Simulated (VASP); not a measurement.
Input of a VASP 6.6.1 run:

Contents of INCAR:

```
SYSTEM = HfH2
PREC = Accurate
ENCUT = 520
EDIFF = 1E-8
ISMEAR = -1
SIGMA = 0.03
LREAL = .False.
LASPH = .True.
NELM = 80
ALGO = Normal
ISIF = 2
LWAVE = .False.
LCHARG = .False.
LEFG = .True.
NBANDS = 13
```

The input KPOINTS:

```
regular mesh
0
Gamma
  12 12 12
  0 0 0
```

File POSCAR:

```
HfH2
1.0
   -1.7273285074      1.7273285074      2.1658653309
    1.7273285074     -1.7273285074      2.1658653309
    1.7273285074      1.7273285074     -2.1658653309
Hf H
1 2
Direct
    0.0000000000      0.0000000000      0.0000000000
    0.7500000000      0.2500000000      0.5000000000
    0.2500000000      0.7500000000      0.5000000000
```

Potentials or basis: VASP PAW LDA potentials, release 64 (Hf_pv, H).

Command:

```bash
$ cat potpaw_LDA.64/Hf_pv/POTCAR potpaw_LDA.64/H/POTCAR > POTCAR
$ mpirun -np 1 vasp_std > vasp.out
```

Predict the band gap on the k mesh.

zero (bands 6 and 7 overlap by 1.08 eV).

What does it give for the pressure?

-5.7 GPa.

Electric field gradients, principal values (V/Å²):
```
atom   least  middle  greatest (by size)
1 Hf  13.388  13.390             -26.778
 2 H   0.066   0.069              -0.135
 3 H   0.066   0.069              -0.135
```

Caveat: the cell stands under tension; without QUAD_EFG the Cq values of the log hold for a quadrupole moment of 1 mb, not for the nuclei; spin-orbit coupling is left out, which moves the levels of the heavy elements.

Run time: the VASP run behind this (3 atoms in its input) needed 18 s of wall time on one MPI rank of Intel Xeon Platinum 8488C (Sapphire Rapids). The host was shared, so the time is rough.
